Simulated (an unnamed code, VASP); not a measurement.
Te: VASP beside the unnamed code

The input INCAR:

```
SYSTEM = Te
PREC = Accurate ; ENCUT = 520
EDIFF = 1E-6 ; ISMEAR = -1
SIGMA = 0.05 ; LREAL = .False.
LASPH = .True. ; NELM = 100
ALGO = Normal ; ISIF = 2
LWAVE = .False. ; LCHARG = .True.
GGA = PE ; LELF = .True.
LVHAR = .True. ; NBANDS = 9
```

File KPOINTS:

```
Automatic mesh
0
Gamma
  14 14 14
  0 0 0
```

File POSCAR:

```
Te
1.0
    0.0000000000      2.4669224210      2.3203972479
    2.4669224210      0.0000000000      2.3203972479
    2.4669224210      2.4669224210      0.0000000000
Te
1
Direct
    0.0000000000      0.0000000000      0.0000000000
```

Input for the unnamed code:

```yaml
crystal:
  lattice:
    - [0.0, 2.466922421, 2.3203972479]
    - [2.466922421, 0.0, 2.3203972479]
    - [2.466922421, 2.466922421, 0.0]
  atoms:
    - { symbol: Te, position: [0.0, 0.0, 0.0] }
kpoints:
  mp_grid: { grid: [14, 14, 14] }
scf:
  occupations: { method: fermi_dirac, width: 0.05 }
hamiltonian:
  xc: pbe
  pseudopotentials: { kind: all_electron, lapw: { basis_error: 0.00025 } }
output:
  forces: true
  stress: true
  eigenvalues: true
```

Change from the starting cell: z stretched by -4 % at fixed volume.

Alike in both runs: task single point; functional PBE; k mesh 14 × 14 × 14; occupations fermi-dirac, width 0.05 eV; no spin polarisation.

|  | VASP | unnamed code |
| --- | --- | --- |
| version | VASP 6.6.1 | unnamed code |
| potentials or method | VASP PAW PBE potentials, release 64 (Te), cutoff 520 eV | all-electron LAPW, scalar-relativistic |

```tsv
	VASP	unnamed code	unnamed code less VASP
pressure (GPa)	0.0	0.1	+0.10
traceless stress, the component that is largest in VASP (GPa)	-0.89	-0.89	0.000
```

The unnamed code ran all-electron here, and VASP with PAW potentials.

Neither program's run includes spin-orbit coupling.
